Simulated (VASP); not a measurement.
# TiAu: single point with LDA

Crystal: TiAu.

```
Ti Au
1.0
     2.98648    0.00000    0.00000
    -1.49324    2.58636    0.00000
     0.00000    0.00000    4.55402
Ti Au
1 1
Direct
  0.00000 0.00000 0.00000
  0.33333 0.66667 0.50000
```

```yaml
Program: VASP 6.6.1
Task: single point
Functional: LDA
Potentials_or_basis: VASP PAW LDA potentials, release 64 (Ti_sv, Au)
Cutoff: 500 eV
k_mesh: 10 × 10 × 6
Occupations: fermi-dirac, width 0.05 eV
Spin: no spin polarisation
```

| Quantity | Value |
| --- | --- |
| Pressure | -11.1 GPa |
| Band gap on the k mesh | zero (an odd number of electrons rules out a gap without spin polarisation) |

Stress tensor (GPa, compression positive):
```
-10.85   0.00   0.00
  0.00 -10.85   0.00
  0.00   0.00 -11.68
```

Levels at points of the mesh, in eV from the Fermi level:
```csv
k point,band 9,band 10,band 11,band 12,band 13,band 14
"(0.00, 0.00, 0.00)",-3.76,-3.76,-0.95,0.15,0.79,0.79
"(0.50, 0.00, 0.00)",-2.58,-2.19,-0.68,-0.44,0.63,2.19
"(0.00, 0.00, 0.50)",-4.65,-3.80,-3.80,-0.17,1.05,1.05
"(0.50, 0.00, 0.50)",-2.58,-1.49,-1.20,0.51,0.84,1.33
```

Run time: 35 s on 1 thread of Intel Xeon 8481C (shared host), peak memory 0.16 GiB.

Caveat: the cell stands under tension; spin-orbit coupling is left out, which moves the levels of the heavy elements.
